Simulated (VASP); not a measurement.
A run of VASP 6.6.1 is set up as follows.

File POSCAR:

```
AlN
1.0
    3.1100000000      0.0000000000      0.0000000000
   -1.5550000000      2.6933390058      0.0000000000
    0.0000000000      0.0000000000     28.0000000000
Al N
1 1
Direct
    0.3333333333      0.6666666667      0.5153035714
    0.6666666667      0.3333333333      0.4846964286
```

File INCAR.step1:

```
SYSTEM = AlN
PREC = Accurate ; ENCUT = 580
ISMEAR = 0 ; SIGMA = 0.02
LREAL = .FALSE. ; LASPH = .TRUE.
NELM = 120 ; LDIPOL = .TRUE.
IDIPOL = 3 ; DIPOL = 0.5 0.5 0.500
NBANDS = 11 ; GGA = PE
ALGO = Normal ; EDIFF = 1E-5
LWAVE = .TRUE. ; LCHARG = .FALSE.
GGA_COMPAT = .FALSE. ; NELMDL = -8
```

File INCAR.step2:

```
SYSTEM = AlN
PREC = Accurate ; ENCUT = 580
EDIFF = 1E-6 ; ISMEAR = 0
SIGMA = 0.02 ; LREAL = .FALSE.
LASPH = .TRUE. ; NELM = 120
ALGO = Normal ; ISIF = 2
LWAVE = .FALSE. ; LCHARG = .TRUE.
LDIPOL = .TRUE. ; IDIPOL = 3
DIPOL = 0.5 0.5 0.500 ; METAGGA = R2SCAN
LMIXTAU = .TRUE. ; LELF = .TRUE.
LVHAR = .TRUE. ; LVACPOTAV = .TRUE.
NBANDS = 11 ; ISTART = 1
GGA_COMPAT = .FALSE.
```

File KPOINTS:

```
Automatic mesh
0
G
  9 9 1
  0 0 0
```

Potentials or basis: VASP PAW PBE potentials, release 64 (Al, N).

The run is started by

```sh
$ cat potpaw_PBE.64/Al/POTCAR potpaw_PBE.64/N/POTCAR > POTCAR
$ cp INCAR.step1 INCAR
$ mpirun -np 1 vasp_std > vasp.out
$ cp INCAR.step2 INCAR
$ mpirun -np 1 vasp_std > vasp.out
```

(1) Predict the band gap on the k mesh.

(2) Estimate the largest force.

Answers

(1) 0.41 eV.

(2) 5.875 eV/Å.

Caveat: the PAW data sets were made with another functional, which shifts forces and pressure a little.

The r2SCAN single point behind this (2 atoms in its input) took 1.8 min of wall time on one MPI rank of Intel Xeon 6975P-C (Granite Rapids). The host was shared with other jobs.
